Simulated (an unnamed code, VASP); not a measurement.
**BP: VASP beside the unnamed code**

File INCAR:

```
SYSTEM = BP
PREC = Accurate ; ENCUT = 520
EDIFF = 1E-7 ; ISMEAR = 0
SIGMA = 0.05 ; LREAL = .False.
LASPH = .True. ; NELM = 100
ALGO = Normal ; ISIF = 2
LWAVE = .False. ; LCHARG = .False.
GGA = PE ; NBANDS = 36
```

The input KPOINTS:

```
regular mesh
0
Gamma
  10 10 2
  0 0 0
```

POSCAR

```
BP
1.0
    2.2690000000     -2.2690000000      0.0000000000
    2.2690000000      0.0000000000     -2.2690000000
    9.0760000000      9.0760000000      9.0760000000
B P
6 6
Direct
    0.6666666667      0.6666666667      0.1666666667
    0.0000000000      0.0000000000      0.0000000000
    0.3333333333      0.3333333333      0.3333333333
    0.6666666667      0.6666666667      0.6666666667
    0.0000000000      0.0000000000      0.5000000000
    0.3333333333      0.3333333333      0.8333333333
    0.6666666667      0.6666666667      0.5416666667
    1.0000000000      1.0000000000      0.3750000000
    0.3333333333      0.3333333333      0.7083333333
    0.6666666667      0.6666666667      0.0416666667
    0.0000000000      0.0000000000      0.8750000000
    0.3333333333      0.3333333333      0.2083333333
```

Input for the unnamed code:

```yaml
crystal:
  lattice:
    - [2.269, -2.269, 0.0]
    - [2.269, 0.0, -2.269]
    - [9.076, 9.076, 9.076]
  atoms:
    - { symbol: B, position: [0.6666666667, 0.6666666667, 0.1666666667] }
    - { symbol: B, position: [0.0, 0.0, 0.0] }
    - { symbol: B, position: [0.3333333333, 0.3333333333, 0.3333333333] }
    - { symbol: B, position: [0.6666666667, 0.6666666667, 0.6666666667] }
    - { symbol: B, position: [0.0, 0.0, 0.5] }
    - { symbol: B, position: [0.3333333333, 0.3333333333, 0.8333333333] }
    - { symbol: P, position: [0.6666666667, 0.6666666667, 0.5416666667] }
    - { symbol: P, position: [1.0, 1.0, 0.375] }
    - { symbol: P, position: [0.3333333333, 0.3333333333, 0.7083333333] }
    - { symbol: P, position: [0.6666666667, 0.6666666667, 0.0416666667] }
    - { symbol: P, position: [0.0, 0.0, 0.875] }
    - { symbol: P, position: [0.3333333333, 0.3333333333, 0.2083333333] }
basis:
  ecutwfc: 420
kpoints:
  mp_grid: { grid: [10, 10, 2] }
hamiltonian:
  xc: pbe
scf:
  occupations: { method: gaussian, width: 0.05 }
output:
  forces: true
  stress: true
  eigenvalues: true
  write_density: true
  write_potential: true
  elf: true
  volumetric_format: npy
```

Alike in both runs: task single point; functional PBE; k mesh 10 × 10 × 2; occupations gaussian, width 0.05 eV; no spin polarisation.

```csv
,VASP,unnamed code
version,VASP 6.6.1,unnamed code
potentials or method,"VASP PAW PBE potentials, release 64 (B, P), cutoff 520 eV","scalar-relativistic, plane waves, PAW"
valence electrons in the cell,48,48
```

VASP gave:

- gap on the k mesh at the Fermi level (eV): 1.26
- least direct gap on the mesh (eV): 2.83
- pressure (GPa): 0.9

Task: What did the unnamed code give for the same quantities?

Result: gap on the k mesh at the Fermi level (eV): 1.27; least direct gap on the mesh (eV): 2.84; pressure (GPa): 1.1.

The functional is the same, so the differences come from potentials, cutoffs and numerics.

Run times:

- unnamed code: 6.5 s of wall time on 2 threads of an Arm Neoverse V2, started by `dft run input.yaml --threads 2 --pin off --max-ram 5120MiB --backend cpu --events-out ev --progress --plain --runs-dir out`.

Each time is that of a single run on a host shared with other jobs, which can slow it. A run may also have computed things that aren't shown. The unnamed code was a development build. These times show the scale of the cost.
